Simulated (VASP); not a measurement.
Write the native input for VASP 6.6.1 that does the following.

```
Task                   : single point
Functional             : PBE
Potentials or basis    : VASP PAW PBE potentials, release 64 (B, P)
Cutoff                 : 520 eV
k mesh                 : 6 × 8 × 3
Occupations            : gaussian, width 0.05 eV
Spin                   : no spin polarisation
Dipole correction      : no
Further INCAR settings : ALGO = Normal; EDIFF = 1e-06; NBANDS = 36
```

The structure of BP lies in POSCAR:

```
BP
1.0
    4.5483037191      0.0000000000      0.0000000000
    0.0000000000      2.2741518596     -2.2741518596
    0.0000000000      6.8224555787      6.8224555787
B P
6 6
Direct
    0.0000000000      0.0000000000      0.3333333333
    0.5000000000      0.5000000000      0.5000000000
    0.0000000000      0.0000000000      0.6666666667
    0.5000000000      0.5000000000      0.8333333333
    0.0000000000      0.0000000000      1.0000000000
    0.5000000000      0.5000000000      0.1666666667
    0.7500000000      0.0000000000      0.5000000000
    0.2500000000      0.5000000000      0.6666666667
    0.7500000000      0.0000000000      0.8333333333
    0.2500000000      0.5000000000      1.0000000000
    0.7500000000      0.0000000000      0.1666666667
    0.2500000000      0.5000000000      0.3333333333
```

One way to write it, as run:

INCAR

```
SYSTEM = BP
ALGO = Normal
EDIFF = 1E-6
ENCUT = 520
GGA = PE
ISIF = 2
ISMEAR = 0
LASPH = .TRUE.
LCHARG = .TRUE.
LELF = .TRUE.
LREAL = .FALSE.
LVHAR = .TRUE.
LWAVE = .FALSE.
NBANDS = 36
NELM = 100
PREC = Accurate
SIGMA = 0.05
```

KPOINTS

```
k-points
0
G
  6 8 3
  0 0 0
```

Potentials or basis: VASP PAW PBE potentials, release 64 (B, P).

The run is started by

```sh
$ cat potpaw_PBE.64/B/POTCAR potpaw_PBE.64/P/POTCAR > POTCAR
$ mpirun -np 1 vasp_std > vasp.out
```

It gave:

```yaml
Pressure: -0.2 GPa
Band_gap_on_the_k_mesh: 1.24 eV
```

Run time: 3.8 min on 1 thread of AMD EPYC 7R43 64-Core Processor (Zen 3), with other jobs on the host, peak memory 0.28 GiB.
